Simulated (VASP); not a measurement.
# CdTe in VASP: a series of runs

The runs below take CdTe through single point, relaxation of the atoms, with PBE.

All numbers are computed with VASP 6.6.1; they aren't measurements. Logs are shortened: lines on timing, memory, paths and dates and some standing lists are left out, and cuts for length are marked.

**1. The cell of the first run**

Symmetry: I-4m2, No. 119, tetragonal system. Conventional cell: a = 4.441 Å, b = 4.441 Å, c = 6.154 Å, α = 90.00°, β = 90.00°, γ = 90.00°. Within 3.6 Å of Cd (site symmetry -4m2) lie 4 Te at 2.70 Å. Within 3.6 Å of Te (site symmetry -4m2) lie 4 Cd at 2.70 Å.

**2. Single point, PBE (z stretched by -2 %, then relaxed in part)**

File INCAR:

```
  PREC = Accurate
  ENCUT = 520
  EDIFF = 1E-6
  ISMEAR = -1
  SIGMA = 0.02
  LREAL = False
  LASPH = True
  NELM = 80
  ALGO = Normal
  ISIF = 2
  LWAVE = False
  LCHARG = True
  GGA = PE
  LELF = True
  LVHAR = True
  NBANDS = 16
```

File KPOINTS:

```
Automatic mesh
0
Gamma
  12 12 12
```

File POSCAR:

```
CdTe
1.0
    0.0000000000      3.1400000000      3.0772000000
    3.1400000000      0.0000000000      3.0772000000
    3.1400000000      3.1400000000      0.0000000000
Cd Te
1 1
Direct
    0.0000000000      0.0000000000      0.0000000000
    0.2500000000      0.2500000000      0.2500000000
```

Potentials or basis: VASP PAW PBE potentials, release 64 (Cd, Te).

The run is started by

```bash
cat potpaw_PBE.64/Cd/POTCAR potpaw_PBE.64/Te/POTCAR > POTCAR
mpirun -np 1 vasp_std > vasp.out
```

OUTCAR:

```text
PREC = Accurate
   ENCUT = 520
   EDIFF = 1E-6
   ISMEAR = -1
   LREAL = False
   LASPH = True
   NELM = 80
   ISIF = 2
   GGA = PE

 ion  position               nearest neighbor table
   1  0.000  0.000  0.000-   2 2.70   2 2.70   2 2.70   2 2.70
   2  0.250  0.250  0.250-   1 2.70   1 2.70   1 2.70   1 2.70

  LATTYP: Found a body centered tetragonal cell.
 ALAT       =     4.4406305859
 C/A-ratio  =     1.3859292911

  Lattice vectors:

 A1 = (   0.0000000000,  -3.1400000000,  -3.0772000000)
 A2 = (   0.0000000000,   3.1400000000,  -3.0772000000)
 A3 = (   3.1400000000,   0.0000000000,   3.0772000000)

Analysis of symmetry for initial positions (statically):
=====================================================================
 Subroutine PRICEL returns:
 Original cell was already a primitive cell.

 Routine SETGRP: Setting up the symmetry group for a
 body centered tetragonal supercell.

 Subroutine GETGRP returns: Found  8 space group operations
 (whereof  8 operations were pure point group operations)
 out of a pool of 16 trial point group operations.

The static configuration has the point symmetry D_2d.

Analysis of symmetry for dynamics (positions and initial velocities):
=====================================================================
 Subroutine PRICEL returns:
 Original cell was already a primitive cell.

 Routine SETGRP: Setting up the symmetry group for a
 body centered tetragonal supercell.

 Subroutine GETGRP returns: Found  8 space group operations
 (whereof  8 operations were pure point group operations)
 out of a pool of 16 trial point group operations.

The dynamic configuration has the point symmetry D_2d.

 Subroutine INISYM returns: Found  8 space group operations
 (whereof  8 operations are pure point group operations),
 and found     1 'primitive' translations

----------------------------------------------------------------------------------------

                                     Primitive cell

  volume of cell :      60.6799

  direct lattice vectors                    reciprocal lattice vectors
     0.000000000  3.140000000  3.077200000    -0.159235669  0.159235669  0.162485376
     3.140000000  0.000000000  3.077200000     0.159235669 -0.159235669  0.162485376
     3.140000000  3.140000000  0.000000000     0.159235669  0.159235669 -0.162485376

  length of vectors
     4.396448549  4.396448549  4.440630586     0.277693165  0.277693165  0.277693165

  position of ions in fractional coordinates (direct lattice)
     0.000000000  0.000000000  0.000000000
     0.250000000  0.250000000  0.250000000

  ion indices of the primitive-cell ions
   primitive index   ion index
                 1           1
                 2           2

----------------------------------------------------------------------------------------

 KPOINTS: Automatic mesh

Automatic generation of k-mesh.
 Grid dimensions read from file:
 generate k-points for:   12   12   12

 Generating k-lattice:

  Cartesian coordinates                     Fractional coordinates (reciprocal lattice)
    -0.013269639  0.013269639  0.013540448     0.083333333 -0.000000000  0.000000000
     0.013269639 -0.013269639  0.013540448    -0.000000000  0.083333333  0.000000000
     0.013269639  0.013269639 -0.013540448     0.000000000  0.000000000  0.083333333

  Length of vectors
     0.023141097  0.023141097  0.023141097

  Shift w.r.t. Gamma in fractional coordinates (k-lattice)
     0.000000000  0.000000000  0.000000000

 Subroutine IBZKPT returns following result:
 ===========================================

 Found    163 irreducible k-points:

 Following reciprocal coordinates:
            Coordinates               Weight
  0.000000  0.000000  0.000000      1.000000
  0.083333 -0.000000  0.000000      8.000000
  0.166667 -0.000000  0.000000      8.000000
  0.250000 -0.000000  0.000000      8.000000
  0.333333 -0.000000  0.000000      8.000000
  0.416667 -0.000000  0.000000      8.000000
[... 16 lines left out ...]
  0.500000  0.166667  0.000000      8.000000
 -0.416667  0.166667  0.000000      8.000000
 [... further k-points ...]
   k-points           NKPTS =    163   k-points in BZ     NKDIM =    163   number of bands    NBANDS=     16
   number of dos      NEDOS =    301   number of ions     NIONS =      2
   total plane-waves  NPLWV =  46656
   dimension x,y,z NGX =    36 NGY =   36 NGZ =   36
   dimension x,y,z NGXF=    72 NGYF=   72 NGZF=   72
   ions per type =               1   1
   NGX,Y,Z   is equivalent  to a cutoff of  13.61, 13.61, 13.48 a.u.
   NGXF,Y,Z  is equivalent  to a cutoff of  27.23, 27.23, 26.95 a.u.
 SYSTEM =  unknown system
   PREC   = accura    normal or accurate (medium, high low for compatibility)
   ISTART =      0    job   : 0-new  1-cont  2-samecut
   ICHARG =      2    charge: 1-file 2-atom 10-const
   ISPIN  =      1    spin polarized calculation?
   LNONCOLLINEAR =      F non collinear calculations
   LSORBIT =      F    spin-orbit coupling
   LASPH  =      T    aspherical Exc in radial PAW
   ENCUT  =  520.0 eV  38.22 Ry    6.18 a.u.   8.17  8.17  8.26*2*pi/ulx,y,z
   NELM   =     80;   NELMIN=  2; NELMDL= -5     # of ELM steps
   EDIFF  = 0.1E-05   stopping-criterion for ELM
   LREAL  =      F    real-space projection
   EDIFFG = 0.1E-04   stopping-criterion for IOM
   NSW    =      0    number of steps for IOM
   IBRION =     -1    ionic relax: 0-MD 1-quasi-New 2-CG
   NFREE  =      0    steps in history (QN), initial steepest desc. (CG)
   ISIF   =      2    stress and relaxation
   ISYM   =      2    0-nonsym 1-usesym 2-fastsym
   POTIM  = 0.5000    time-step for ionic-motion
   TEBEG  =    0.0;   TEEND  =   0.0 temperature during run
   PSTRESS=    0.0 pullay stress
   NELECT =      18.0000    total number of electrons
   NUPDOWN=      -1.0000    fix difference up-down
   EMIN   =  10.00;   EMAX   =-10.00  energy-range for DOS
   EFERMI =   0.00;   METHOD = LEGACY
   ISMEAR =    -1;   SIGMA  =   0.02  broadening in eV -4-tet -1-fermi 0-gaus
   EFERMI_NEDOS =   21; number of points for ismear=-14 and -15
   IALGO  =     38    algorithm
   IMIX   =      4    mixing-type and parameters
     AMIX     =   0.40;   BMIX     =  1.00
     AMIX_MAG =   1.60;   BMIX_MAG =  1.00
  volume/ion in A,a.u.               =      30.34       204.74
  Fermi-wavevector in a.u.,A,eV,Ry     =   1.091819  2.063239 16.219081  1.192069
  Thomas-Fermi vector in A             =   2.228072
   LORBIT       =      0    0 simple, 1 ext, 2 COOP (PROOUT), +10 PAW based schemes
   GGA     = PE    functional components
   LHFCALC =     F    Hartree Fock is set to
   AEXX    =    0.0000 exact exchange contribution
   IVDW    =     0    specifies the selected vdW correction
   LEPSILON=     F    determine dielectric tensor
   LRPA    =     F    only Hartree local field effects (RPA)
 non-spin polarized calculation
  energy-cutoff  :      520.00
  volume of cell :       60.68
 maximum number of plane-waves:      1650
 NGX is ok and might be reduce to    36

 number of electron      18.0000003 magnetization

 Free energy of the ion-electron system (eV)
  ---------------------------------------------------
  ext. energy  EPLUGINS =         0.00000000
  ---------------------------------------------------
  free energy    TOTEN  =        -4.50553237 eV

  energy without entropy =       -4.50553237  energy(sigma->0) =       -4.50553237

 E-fermi :   3.8656     XC(G=0):  -9.1059

 val. band max:        3.5198054870   @ k =   0.0000   0.0000   0.0000
 cond. band min:       4.6023432729   @ k =   0.0000   0.0000   0.0000
 fundamental gap:      1.0825377859
 Fermi energy:         3.8655777244

 k-point     1 :       0.0000    0.0000    0.0000
  band No.  band energies     occupation
      1      -8.4311      2.00000
      2      -5.2864      2.00000
      3      -5.2864      2.00000
      4      -5.2812      2.00000
      5      -4.9327      2.00000
      6      -4.9258      2.00000
[... 8 lines left out ...]
     15      12.8748      0.00000
     16      13.1610      0.00000

 k-point     2 :       0.0833   -0.0000    0.0000
  band No.  band energies     occupation
      1      -8.3969      2.00000
      2      -5.2795      2.00000
      3      -5.2764      2.00000
      4      -5.2628      2.00000
      5      -4.9333      2.00000
      6      -4.9268      2.00000
[... 8 lines left out ...]
     15      12.3366      0.00000
     16      12.5461      0.00000

 k-point     3 :       0.1667   -0.0000    0.0000
  band No.  band energies     occupation
      1      -8.3028      2.00000
      2      -5.2611      2.00000
      3      -5.2573      2.00000
      4      -5.1921      2.00000
      5      -4.9339      2.00000
      6      -4.9287      2.00000
[... 8 lines left out ...]
     15      11.9361      0.00000
     16      12.1382      0.00000

 k-point     4 :       0.2500   -0.0000    0.0000
  band No.  band energies     occupation
      1      -8.1733      2.00000
      2      -5.2382      2.00000
      3      -5.2335      2.00000
      4      -5.0549      2.00000
      5      -4.9320      2.00000
      6      -4.9286      2.00000
[... 8 lines left out ...]
     15      11.9400      0.00000
     16      12.0419      0.00000
[... 324 lines left out ...]
 k-point    22 :       0.4167    0.1667    0.0000
  band No.  band energies     occupation
      1      -7.9399      2.00000
      2      -5.1866      2.00000
      3      -5.1699      2.00000
      4      -4.9837      2.00000
      5      -4.9092      2.00000
      6      -4.6478      2.00000
[... 8 lines left out ...]
     15      13.5435      0.00000
     16      14.0868      0.00000

 k-point    23 :       0.5000    0.1667    0.0000
  band No.  band energies     occupation
      1      -7.8783      2.00000
      2      -5.1786      2.00000
      3      -5.1648      2.00000
      4      -4.9593      2.00000
      5      -4.9123      2.00000
      6      -4.4437      2.00000
[... 8 lines left out ...]
     15      13.8885      0.00000
     16      14.1819      0.00000

 k-point    24 :      -0.4167    0.1667    0.0000
  band No.  band energies     occupation
      1      -7.8718      2.00000
      2      -5.1761      2.00000
      3      -5.1694      2.00000
      4      -4.9422      2.00000
      5      -4.9224      2.00000
      6      -4.4106      2.00000
[... 8 lines left out ...]
     15      13.0825      0.00000
     16      13.5937      0.00000

 [... further k-points ...]

------------------------ aborting loop because EDIFF is reached ----------------------------------------

  FORCE on cell =-STRESS in cart. coord.  units (eV):
  Direction    XX          YY          ZZ          XY          YZ          ZX
  --------------------------------------------------------------------------------------
  -------------------------------------------------------------------------------------
  Total        3.6688313      3.6688313      3.7227541      0.0000000      0.0000000      0.0000000
  in kB       96.8708950     96.8708950     98.2946586      0.0000000      0.0000000      0.0000000
  external PRESSURE =      97.3454828 kB  Pullay stress =       0.0000000 kB

 VOLUME and BASIS-vectors are now :
 -----------------------------------------------------------------------------
  energy-cutoff  :      520.00
  volume of cell :       60.68
      direct lattice vectors                 reciprocal lattice vectors
     0.000000000  3.140000000  3.077200000    -0.159235669  0.159235669  0.162485376
     3.140000000  0.000000000  3.077200000     0.159235669 -0.159235669  0.162485376
     3.140000000  3.140000000  0.000000000     0.159235669  0.159235669 -0.162485376

 POSITION                                       TOTAL-FORCE (eV/Angst)
 -----------------------------------------------------------------------------------
      0.00000      0.00000      0.00000        -0.000000     -0.000000      0.000000
      1.57000      1.57000      1.53860         0.000000      0.000000     -0.000000
 -----------------------------------------------------------------------------------
    total drift:                               -0.000000     -0.000000     -0.000000

  FREE ENERGIE OF THE ION-ELECTRON SYSTEM (eV)
  ---------------------------------------------------
  free  energy   TOTEN  =        -4.5055323722 eV

  energy  without entropy=       -4.5055323722  energy(sigma->0) =       -4.50553237
```

Wall time 2.4 min (1 thread of Intel Xeon Platinum 8375C at 2.90GHz (Ice Lake), shared host); peak memory 0.32 GiB.

What came out:

```
Free energy            : -4.5055 eV
Pressure               : 9.7 GPa
Band gap on the k mesh : 1.08 eV
```

Caveat: the cell differs from its parent crystal (z stretched by -2 %, then relaxed in part); the cell stands under pressure; spin-orbit coupling is left out, which moves the levels of the heavy elements.

**3. Single point, PBE (z stretched by +3 %, then relaxed in part)**

File INCAR:

```
SYSTEM = CdTe
PREC = Accurate
ENCUT = 520
EDIFF = 1E-6
ISMEAR = -1
SIGMA = 0.02
LREAL = .False.
LASPH = .True.
NELM = 100
ALGO = Normal
ISIF = 2
LWAVE = .False.
LCHARG = .True.
GGA = PE
LELF = .True.
LVHAR = .True.
NBANDS = 16
```

File KPOINTS:

```
Automatic mesh
0
Gamma
  12 12 12
  0 0 0
```

File POSCAR:

```
CdTe
1.0
    0.0000000000      3.1400000000      3.2342000000
    3.1400000000      0.0000000000      3.2342000000
    3.1400000000      3.1400000000      0.0000000000
Cd Te
1 1
Direct
    0.0000000000      0.0000000000      0.0000000000
    0.2500000000      0.2500000000      0.2500000000
```

Potentials or basis: VASP PAW PBE potentials, release 64 (Cd, Te).

The run is started by

```bash
cat potpaw_PBE.64/Cd/POTCAR potpaw_PBE.64/Te/POTCAR > POTCAR
mpirun -np 1 vasp_std > vasp.out
```

Run time: 2.1 min. Hardware: 1 thread of Intel Xeon Platinum 8375C at 2.90GHz (Ice Lake), shared host; peak memory 0.33 GiB.

Results (log left out):

| Property | Result |
| --- | --- |
| Free energy | -4.6578 eV |
| Pressure | 6.2 GPa |
| Band gap on the k mesh | 0.93 eV |

Stress tensor (GPa, compression positive):
```
6.37 0.00 0.00
0.00 6.37 0.00
0.00 0.00 6.00
```

Levels at points of the mesh, in eV from the valence-band top:
| k point | band 7 | band 8 | band 9 | band 10 | band 11 | band 12 |
| --- | --- | --- | --- | --- | --- | --- |
| (0.00, 0.00, 0.00) | -0.11 | 0.00 | 0.00 | 0.93 | 4.52 | 4.52 |
| (0.50, 0.00, 0.00) | -4.85 | -0.99 | -0.83 | 1.84 | 5.04 | 5.22 |
| (0.50, 0.50, 0.00) | -4.77 | -2.04 | -2.04 | 2.51 | 2.76 | 9.02 |
| (0.50, 0.00, 0.50) | -4.62 | -2.20 | -2.15 | 2.38 | 2.53 | 9.24 |

Caveat: the cell differs from its parent crystal (z stretched by +3 %, then relaxed in part); the cell stands under pressure; spin-orbit coupling is left out, which moves the levels of the heavy elements.

**4. Relaxation of the atoms, PBE**

This run uses another cell than the first one, of 30.96 Å³/atom.

File INCAR:

```
PREC = Accurate
ENCUT = 520
EDIFF = 1E-6
ISMEAR = -1
SIGMA = 0.02
LREAL = False
LASPH = True
NELM = 80
ALGO = Normal
ISIF = 2
LWAVE = False
LCHARG = False
GGA = PE
IBRION = 2
NSW = 80
EDIFFG = -0.02
```

File KPOINTS:

```
Automatic mesh
0
Gamma
  12 12 12
```

File POSCAR:

```
CdTe
1.0
    0.0000000000      3.1400000000      3.1400000000
    3.1400000000      0.0000000000      3.1400000000
    3.1400000000      3.1400000000      0.0000000000
Cd Te
1 1
Direct
    0.0000000000      0.0000000000      0.0000000000
    0.2500000000      0.2500000000      0.2500000000
```

The run is started by

```bash
cat potpaw_PBE.64/Cd/POTCAR potpaw_PBE.64/Te/POTCAR > POTCAR
mpirun -np 1 vasp_std > vasp.out
```

Run time: 39 s. Hardware: 1 thread of Intel Xeon Platinum 8375C at 2.90GHz (Ice Lake), shared host; peak memory 0.24 GiB.

The run converged. Its results:

- Free energy: -4.5753 eV
- Pressure after relaxing: 8.2 GPa
- Band gap on the k mesh: 1.07 eV

Final structure:
```
CELL_PARAMETERS angstrom
0.00000 3.14000 3.14000
3.14000 0.00000 3.14000
3.14000 3.14000 0.00000
ATOMIC_POSITIONS crystal
Cd 0.00000 0.00000 0.00000
Te 0.25000 0.25000 0.25000
```

Levels at points of the mesh, in eV from the valence-band top:
```tsv
k point	band 5	band 6	band 7	band 8	band 9	band 10	band 11	band 12	band 13
(0.00, 0.00, 0.00)	-8.33	-8.33	0.00	0.00	0.00	1.07	4.52	4.52	4.52
(0.50, 0.00, 0.00)	-8.32	-7.89	-5.01	-0.93	-0.93	1.91	5.13	5.13	7.09
(0.50, 0.50, 0.00)	-8.29	-7.72	-4.79	-2.21	-2.21	2.38	2.62	9.39	9.61
```

Caveat: the relaxation stopped at its first step, so nothing moved; spin-orbit coupling is left out, which moves the levels of the heavy elements.

**5. The runs side by side**

| task | cell | gap on the mesh (eV) | pressure (GPa) |
| --- | --- | --- | --- |
| single point | a = 4.396, b = 4.396, c = 4.441 Å, angles 59.7, 59.7, 60.7°, 2 atoms | 1.08 | 9.7 |
| single point | a = 4.508, b = 4.508, c = 4.441 Å, angles 60.5, 60.5, 59.0°, 2 atoms | 0.93 | 6.2 |
| relaxation of the atoms | atoms relaxed from a = 4.441 Å, angles 60.0°, 2 atoms | 1.07 | 8.2 |

Alike in all rows: level PBE; potentials or basis VASP PAW PBE potentials, release 64 (Cd, Te); no spin polarisation; k mesh 12 × 12 × 12; cutoff (eV) 520; smearing fermi-dirac 0.02 eV.

Caveats: spin-orbit coupling is left out, which moves the levels of the heavy elements; the cell stands under pressure (at least some runs); the relaxation stopped at its first step, so nothing moved (at least some runs).

Absolute energies hang on the potentials; compare differences alone.
